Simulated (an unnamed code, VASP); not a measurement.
Two plane-wave programs on Si2Mo

INCAR

```
SYSTEM = Si2Mo
ALGO = Fast
EDIFF = 1E-7
ENCUT = 520
GGA = PE
ISIF = 2
ISMEAR = 0
LASPH = .TRUE.
LCHARG = .FALSE.
LREAL = .FALSE.
LWAVE = .FALSE.
NBANDS = 18
NELM = 60
PREC = Accurate
SIGMA = 0.15
```

KPOINTS

```
k-points
0
G
  20 20 20
  0 0 0
```

Contents of POSCAR:

```
Si2Mo
1.0
   -1.6325500367      1.5842973263      3.9365100056
    1.6325500367     -1.5842973263      3.9365100056
    1.6325500367      1.5842973263     -3.9365100056
Si Mo
2 1
Direct
    0.3350991396      0.3350991396      0.0000000000
    0.6649008604      0.6649008604      0.0000000000
    0.0000000000      0.0000000000      0.0000000000
```

Input for the unnamed code:

```yaml
crystal:
  lattice:
    - [-1.6325500367, 1.5842973263, 3.9365100056]
    - [1.6325500367, -1.5842973263, 3.9365100056]
    - [1.6325500367, 1.5842973263, -3.9365100056]
  atoms:
    - { symbol: Si, position: [0.3350991396, 0.3350991396, 0.0] }
    - { symbol: Si, position: [0.6649008604, 0.6649008604, 0.0] }
    - { symbol: Mo, position: [0.0, 0.0, 0.0] }
basis:
  ecutwfc: 420
kpoints:
  mp_grid: { grid: [20, 20, 20] }
hamiltonian:
  xc: pbe
scf:
  occupations: { method: gaussian, width: 0.15 }
output:
  forces: true
  stress: true
  eigenvalues: true
```

Change from the starting cell: strain +0.0150 x Voigt [1, -1, 0, 0, 0, 0], atoms carried along.

Alike in both runs: task single point; functional PBE; k mesh 20 × 20 × 20; occupations gaussian, width 0.15 eV; no spin polarisation.

```csv
,VASP,unnamed code
version,VASP 6.6.1,unnamed code
potentials or method,"VASP PAW PBE potentials, release 64 (Si, Mo_sv)","scalar-relativistic, plane waves, PAW"
plane-wave cutoff (eV),520,420
valence electrons in the cell,22,22
```

VASP gave:

| Property | Result |
| --- | --- |
| gap on the k mesh at the Fermi level (eV) | none |
| pressure (GPa) | 0.2 |
| traceless stress, the component that is largest in VASP (GPa) | 4.25 |

**Question.** Which values does the unnamed code return?

**Answer.** gap on the k mesh at the Fermi level (eV): none; pressure (GPa): 0.1; traceless stress, the component that is largest in VASP (GPa): 4.24.

A gap of «none» marks a metal or a gap that the smearing closes. With one functional, cell and mesh, what is left measures potentials, basis and numerics.

Cost of the runs:

|  | unnamed code | VASP |
| --- | --- | --- |
| wall time | 33 s | not given |
| run on | 1 thread | 1 core |
| processor | Arm Neoverse V2 | virtual AMD Turin |
| launch command | `dft run input.yaml --threads 1 --pin off --max-ram 2560MiB --backend cpu --events-out ev --progress --plain --runs-dir out` | `mpirun -np 1 vasp_std > vasp.out` |

Each time is that of a single run on a shared host, so it is rough. A time includes anything else that the run computed. The unnamed code was a development build. These times show the scale of the cost.
